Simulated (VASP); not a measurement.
# MoS2 in VASP: settings compared

Aim: see how the results for MoS2 move with the level of theory and the settings. Levels: LDA, r2SCAN. Tasks: single point.

All numbers are computed with VASP 6.6.1; they aren't measurements. Logs are shortened: lines on timing, memory, paths and dates and some standing lists are left out, and cuts for length are marked.

## Step 1: The cell of the first run

The cell holds a slab with vacuum, 6 atoms: a = 3.172 Å, b = 3.172 Å, c = 43.380 Å, α = 90.00°, β = 90.00°, γ = 120.00°.

## Step 2: Single point, LDA

Contents of INCAR:

```
PREC     = Accurate       # precision mode
ENCUT    = 400            # plane-wave cutoff, eV
EDIFF    = 1E-6           # SCF threshold, eV
ISMEAR   = 0              # smearing method
SIGMA    = 0.01           # smearing width, eV
LREAL    = F              # projectors in reciprocal space
LASPH    = T              # aspherical terms in the spheres
NELM     = 120            # most SCF steps
ALGO     = Normal         # electronic algorithm
ISIF     = 2              # what is computed and relaxed
LWAVE    = F              # write WAVECAR
LCHARG   = T              # write CHGCAR
LDIPOL   = T            
IDIPOL   = 3            
DIPOL    = 0.5 0.5 0.323
LELF     = T              # ELF
LVHAR    = T            
LVACPOTAV= T            
NBANDS   = 35             # bands
GGA_COMPAT= F            
NELMDL   = -8
```

Contents of KPOINTS:

```
regular mesh
0
Gamma
  6 6 1
```

Contents of POSCAR:

```
MoS2
1.0
    3.1724071981      0.0000000000      0.0000000000
   -1.5862035991      2.7473852247      0.0000000000
    0.0000000000      0.0000000000     43.3800358432
Mo S
2 4
Direct
    0.3333333333      0.6666666667      0.2508844385
    0.6666666667      0.3333333333      0.3945737650
    0.6666666667      0.3333333333      0.2867569970
    0.6666666667      0.3333333333      0.2150308747
    0.3333333333      0.6666666667      0.4304273288
    0.3333333333      0.6666666667      0.3587012064
```

Potentials or basis: VASP PAW LDA potentials, release 64 (Mo_sv, S).

The run is started by

```
$ cat potpaw_LDA.64/Mo_sv/POTCAR potpaw_LDA.64/S/POTCAR > POTCAR
$ mpirun -np 1 vasp_std > vasp.out
```

OUTCAR:

```text
PREC = Accurate
   ENCUT = 400
   EDIFF = 1E-6
   ISMEAR = 0
   LREAL = F
   LASPH = T
   NELM = 120
   ISIF = 2
   NELMDL = -8

 ion  position               nearest neighbor table
   1  0.333  0.667  0.251-   4 2.40   4 2.40   4 2.40   3 2.40   3 2.40   3 2.40
   2  0.667  0.333  0.395-   5 2.40   5 2.40   5 2.40   6 2.40   6 2.40   6 2.40
   3  0.667  0.333  0.287-   1 2.40   1 2.40   1 2.40
   4  0.667  0.333  0.215-   1 2.40   1 2.40   1 2.40
   5  0.333  0.667  0.430-   2 2.40   2 2.40   2 2.40
   6  0.333  0.667  0.359-   2 2.40   2 2.40   2 2.40

  LATTYP: Found a hexagonal cell.
 ALAT       =     3.1724071981
 C/A-ratio  =    13.6741701599

  Lattice vectors:

 A1 = (   3.1724071981,   0.0000000000,   0.0000000000)
 A2 = (  -1.5862035991,   2.7473852247,   0.0000000000)
 A3 = (   0.0000000000,   0.0000000000,  43.3800358432)

Analysis of symmetry for initial positions (statically):
=====================================================================
 Subroutine PRICEL returns:
 Original cell was already a primitive cell.

 Routine SETGRP: Setting up the symmetry group for a
 hexagonal supercell.

 Subroutine GETGRP returns: Found 12 space group operations
 (whereof  6 operations were pure point group operations)
 out of a pool of 24 trial point group operations.

The static configuration has the point symmetry C_3v.
 The point group associated with its full space group is D_3d.

Analysis of symmetry for dynamics (positions and initial velocities):
=====================================================================
 Subroutine PRICEL returns:
 Original cell was already a primitive cell.

 Routine SETGRP: Setting up the symmetry group for a
 hexagonal supercell.

 Subroutine GETGRP returns: Found 12 space group operations
 (whereof  6 operations were pure point group operations)
 out of a pool of 24 trial point group operations.

The dynamic configuration has the point symmetry C_3v.
 The point group associated with its full space group is D_3d.

 Subroutine INISYM returns: Found 12 space group operations
 (whereof  6 operations are pure point group operations),
 and found     1 'primitive' translations

----------------------------------------------------------------------------------------

                                     Primitive cell

  volume of cell :     378.0928

  direct lattice vectors                    reciprocal lattice vectors
     3.172407198  0.000000000  0.000000000     0.315218047  0.181991224  0.000000000
    -1.586203599  2.747385225  0.000000000     0.000000000  0.363982448  0.000000000
     0.000000000  0.000000000 43.380035843     0.000000000  0.000000000  0.023052079
[... 88 lines left out ...]
   EFERMI =   0.00;   METHOD = LEGACY
   ISMEAR =     0;   SIGMA  =   0.01  broadening in eV -4-tet -1-fermi 0-gaus
   EFERMI_NEDOS =   21; number of points for ismear=-14 and -15
   IALGO  =     38    algorithm
   IMIX   =      4    mixing-type and parameters
     AMIX     =   0.40;   BMIX     =  1.00
     AMIX_MAG =   1.60;   BMIX_MAG =  1.00
  volume/ion in A,a.u.               =      63.02       425.25
  Fermi-wavevector in a.u.,A,eV,Ry     =   0.845038  1.596891  9.715785  0.714090
  Thomas-Fermi vector in A             =   1.960163
   LORBIT       =      0    0 simple, 1 ext, 2 COOP (PROOUT), +10 PAW based schemes
   GGA     = CA    functional components
   LHFCALC =     F    Hartree Fock is set to
   AEXX    =    0.0000 exact exchange contribution
   IVDW    =     0    specifies the selected vdW correction
   LEPSILON=     F    determine dielectric tensor
   LRPA    =     F    only Hartree local field effects (RPA)
 non-spin polarized calculation
 Gauss-broadening in eV      SIGMA  =   0.01
  energy-cutoff  :      400.00
  volume of cell :      378.09
 maximum number of plane-waves:      6891
 NGX is ok and might be reduce to    24
   NGX = 11   NGY = 11   NGZ =141

 dipolmoment           0.000000      0.000000     -0.000010 electrons x Angstroem

 number of electron      51.9999997 magnetization

 dipolmoment           0.000000      0.000000      0.000001 electrons x Angstroem

 Free energy of the ion-electron system (eV)
  ---------------------------------------------------
  ext. energy  EPLUGINS =         0.00000000
  ---------------------------------------------------
  free energy    TOTEN  =       -48.77212927 eV

  energy without entropy =      -48.77212927  energy(sigma->0) =      -48.77212927

 E-fermi :  -1.9890     XC(G=0):  -3.4135

 val. band max:       -2.0724964523   @ k =   0.0000   0.0000   0.0000
 cond. band min:      -0.8505735920   @ k =   0.3333   0.3333   0.0000
 fundamental gap:      1.2219228603
 Fermi energy:        -1.9890486404

 k-point     1 :       0.0000    0.0000    0.0000
  band No.  band energies     occupation
      1     -63.0070      2.00000
      2     -63.0070      2.00000
      3     -37.3640      2.00000
      4     -37.3639      2.00000
      5     -37.1291      2.00000
      6     -37.1291      2.00000
[... 255 lines left out ...]
     34       2.3698      0.00000
     35       4.2802      0.00000

------------------------ aborting loop because EDIFF is reached ----------------------------------------

 vacuum level on the upper side and lower side of the slab       (xc-potential included)        -0.132        -0.134

  FORCE on cell =-STRESS in cart. coord.  units (eV):
  Direction    XX          YY          ZZ          XY          YZ          ZX
  --------------------------------------------------------------------------------------
  -------------------------------------------------------------------------------------
  Total       -3.9238994     -3.9238994     -2.7258111      0.0000000      0.0000000     -0.0000000
  in kB      -16.6276188    -16.6276188    -11.5506906      0.0000000      0.0000000     -0.0000000
  external PRESSURE =     -14.9353094 kB  Pullay stress =       0.0000000 kB

 VOLUME and BASIS-vectors are now :
 -----------------------------------------------------------------------------
  energy-cutoff  :      400.00
  volume of cell :      378.09
      direct lattice vectors                 reciprocal lattice vectors
     3.172407198  0.000000000  0.000000000     0.315218047  0.181991224  0.000000000
    -1.586203599  2.747385225  0.000000000     0.000000000  0.363982448  0.000000000
     0.000000000  0.000000000 43.380035843     0.000000000  0.000000000  0.023052079

 POSITION                                       TOTAL-FORCE (eV/Angst)
 -----------------------------------------------------------------------------------
     -0.00000      1.83159     10.88338         0.000000     -0.000000     -0.010850
      1.58620      0.91580     17.11662        -0.000000      0.000000      0.010850
      1.58620      0.91580     12.43953         0.000000     -0.000000     -0.298214
      1.58620      0.91580      9.32805        -0.000000     -0.000000      0.378690
     -0.00000      1.83159     18.67195         0.000000      0.000000     -0.378690
     -0.00000      1.83159     15.56047         0.000000     -0.000000      0.298214
 -----------------------------------------------------------------------------------
    total drift:                                0.000000      0.000000      0.000007

  FREE ENERGIE OF THE ION-ELECTRON SYSTEM (eV)
  ---------------------------------------------------
  free  energy   TOTEN  =       -48.7721292702 eV

  energy  without entropy=      -48.7721292702  energy(sigma->0) =      -48.77212927

 vacuum level on the upper side and lower side of the slab         3.642         3.642
```

Wall time 4.6 min (1 thread of AMD EPYC 7R13, shared host); peak memory 0.29 GiB.

Results:

```yaml
Free_energy: -48.7721 eV
Largest_force: 0.379 eV/Å
Band_gap_on_the_k_mesh: 1.22 eV (least direct gap 1.67 eV)
Ionisation_potential_of_the_upper_face: 5.71 eV
```

Forces on the atoms (eV/Å):
```
Mo   0.000  0.000 -0.011
Mo   0.000  0.000  0.011
S    0.000  0.000 -0.298
S    0.000  0.000  0.379
S    0.000  0.000 -0.379
S    0.000  0.000  0.298
```

## Step 3: Single point, r2SCAN

POSCAR is that of step 2.

Contents of INCAR.step1:

```
ALGO = Normal
DIPOL = 0.5 0.5 0.323
EDIFF = 1E-5
ENCUT = 440
GGA = PE
GGA_COMPAT = F
IDIPOL = 3
ISMEAR = 0
LASPH = T
LCHARG = F
LDIPOL = T
LREAL = F
LWAVE = T
NBANDS = 35
NELM = 120
NELMDL = -8
PREC = Accurate
SIGMA = 0.01
```

Contents of INCAR.step2:

```
ALGO = Normal
DIPOL = 0.5 0.5 0.323
EDIFF = 1E-6
ENCUT = 440
GGA_COMPAT = F
IDIPOL = 3
ISIF = 2
ISMEAR = 0
ISTART = 1
LASPH = T
LCHARG = T
LDIPOL = T
LELF = T
LMIXTAU = T
LREAL = F
LVACPOTAV = T
LVHAR = T
LWAVE = F
METAGGA = R2SCAN
NBANDS = 35
NELM = 120
PREC = Accurate
SIGMA = 0.01
```

Contents of KPOINTS:

```
k-points
0
Gamma
  6 6 1
```

Potentials or basis: VASP PAW PBE potentials, release 64 (Mo_sv, S).

The run is started by

```
$ cat potpaw_PBE.64/Mo_sv/POTCAR potpaw_PBE.64/S/POTCAR > POTCAR
$ cp INCAR.step1 INCAR
$ mpirun -np 1 vasp_std > vasp.out
$ cp INCAR.step2 INCAR
$ mpirun -np 1 vasp_std > vasp.out
```

It took 20 min on 1 thread of AMD EPYC 7R13, shared host; peak memory 0.45 GiB.

Results (log left out):

- Free energy: -90.0273 eV
- Largest force: 0.042 eV/Å
- Band gap on the k mesh: 1.33 eV (least direct gap 1.78 eV)
- Ionisation potential of the upper face: 5.67 eV

Forces on the atoms (eV/Å):
```
Mo   0.000  0.000 -0.016
Mo   0.000  0.000  0.016
S    0.000  0.000 -0.042
S    0.000  0.000 -0.019
S    0.000  0.000  0.019
S    0.000  0.000  0.042
```

Levels at points of the mesh, in eV from the valence-band top:
```csv
k point,band 24,band 25,band 26,band 27,band 28,band 29
"(0.00, 0.00, 0.00)",-1.85,-0.62,0.00,2.50,2.50,2.51
"(0.50, 0.00, 0.00)",-1.51,-1.15,-1.10,1.95,1.97,2.43
```

Caveat: the PAW data sets were made with another functional, which shifts forces and pressure a little.

## Step 4: Single point, r2SCAN

POSCAR is that of step 3.

Contents of INCAR.step1:

```
SYSTEM = MoS2
ALGO = Normal
DIPOL = 0.5 0.5 0.323
EDIFF = 1E-5
ENCUT = 440
GGA = PE
GGA_COMPAT = .False.
IDIPOL = 3
ISMEAR = 0
LASPH = .True.
LCHARG = .False.
LDIPOL = .True.
LREAL = .False.
LWAVE = .True.
NBANDS = 35
NELM = 120
NELMDL = -8
PREC = Accurate
SIGMA = 0.01
```

Contents of INCAR.step2:

```
SYSTEM = MoS2
ALGO = Normal
DIPOL = 0.5 0.5 0.323
EDIFF = 1E-6
ENCUT = 440
GGA_COMPAT = .False.
IDIPOL = 3
ISIF = 2
ISMEAR = 0
ISTART = 1
LASPH = .True.
LCHARG = .False.
LDIPOL = .True.
LMIXTAU = .True.
LREAL = .False.
LWAVE = .False.
METAGGA = R2SCAN
NBANDS = 35
NELM = 120
PREC = Accurate
SIGMA = 0.01
```

Contents of KPOINTS:

```
k-points
0
Gamma
  6 6 1
  0 0 0
```

The run is started by

```
$ cat potpaw_PBE.64/Mo_sv/POTCAR potpaw_PBE.64/S/POTCAR > POTCAR
$ cp INCAR.step1 INCAR
$ mpirun -np 1 vasp_std > vasp.out
$ cp INCAR.step2 INCAR
$ mpirun -np 1 vasp_std > vasp.out
```

Run time: 19 min. Hardware: 1 thread of AMD EPYC 7R13, shared host; peak memory 0.44 GiB.

It converged, with:

| Property | Result |
| --- | --- |
| Free energy | -90.0273 eV |
| Largest force | 0.042 eV/Å |
| Band gap on the k mesh | 1.33 eV (least direct gap 1.78 eV) |

Forces on the atoms (eV/Å):
```
Mo   0.000  0.000 -0.016
Mo   0.000  0.000  0.016
S    0.000  0.000 -0.042
S    0.000  0.000 -0.019
S    0.000  0.000  0.019
S    0.000  0.000  0.042
```

Levels at points of the mesh, in eV from the valence-band top:
```tsv
k point	band 22	band 23	band 24	band 25	band 26	band 27	band 28	band 29	band 30	band 31
(0.00, 0.00, 0.00)	-2.08	-2.08	-1.85	-0.62	0.00	2.50	2.50	2.51	2.51	2.72
(0.50, 0.00, 0.00)	-2.44	-1.59	-1.51	-1.15	-1.10	1.95	1.97	2.43	2.55	3.58
```

Caveat: the PAW data sets were made with another functional, which shifts forces and pressure a little.
